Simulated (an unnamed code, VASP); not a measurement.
**Two plane-wave programs on HfTe3**

```
Hf Te
1.0
     5.81472    0.00000    0.02030
     0.00000    3.79735    0.00000
    -1.35237    0.00000    9.82283
Hf Te
2 6
Cartesian
  1.4481 2.8480 1.6680
  3.0143 0.9493 8.1751
  1.5797 2.8480 6.5464
  2.8826 0.9493 3.2968
  4.3660 2.8480 0.5511
  0.0964 0.9493 9.2920
  4.4323 2.8480 6.5060
  0.0300 0.9493 3.3371
```

Alike in both runs: functional LDA; k mesh 6 × 10 × 4; occupations gaussian, width 0.1 eV; no spin polarisation.

The unnamed code relaxed the structure, and its values are those at the end. VASP's run is a single point on that final structure, the one shown.

|  | VASP | unnamed code |
| --- | --- | --- |
| version | VASP 6.6.1 | unnamed code |
| potentials or method | VASP PAW LDA potentials, release 64 (Hf_pv, Te) | scalar-relativistic, plane waves, PAW |
| plane-wave cutoff (eV) | 500 | 420 |
| valence electrons in the cell | 56 | 148 |

The unnamed code gave:

- gap on the k mesh at the Fermi level (eV): none
- pressure (GPa): 0.0
- rms of the force components (eV/Å): 0.001

Estimate VASP's values.

gap on the k mesh at the Fermi level (eV): none; pressure (GPa): 0.0; rms of the force components (eV/Å): 0.006.

LDA's correlation is that of Perdew and Zunger in VASP and of Perdew and Wang (1992) in the unnamed code. A gap of «none» marks a metal or a gap that the smearing closes. VASP's potentials hold 56 valence electrons a cell and the unnamed code's 148, so a difference there can come from the potentials and not from the codes.

Spin-orbit coupling is off throughout.

Run times:

|  | unnamed code | VASP |
| --- | --- | --- |
| wall time | 6.2 min | not given |
| run on | 4 threads | 1 core |
| processor | Intel Xeon at 2.5 GHz (Skylake/Cascade Lake) | virtual AMD Turin |
| launch command | `dft run input.yaml --threads 4 --pin off --max-ram 10240MiB --backend cpu --events-out ev --progress --plain --runs-dir out` | `mpirun -np 1 vasp_std > vasp.out` |

Each time is that of a single run on a shared host, so it is rough. The unnamed code's time covers its whole relaxation, of 9 steps. The unnamed code was a development build. These times show the scale of the cost.
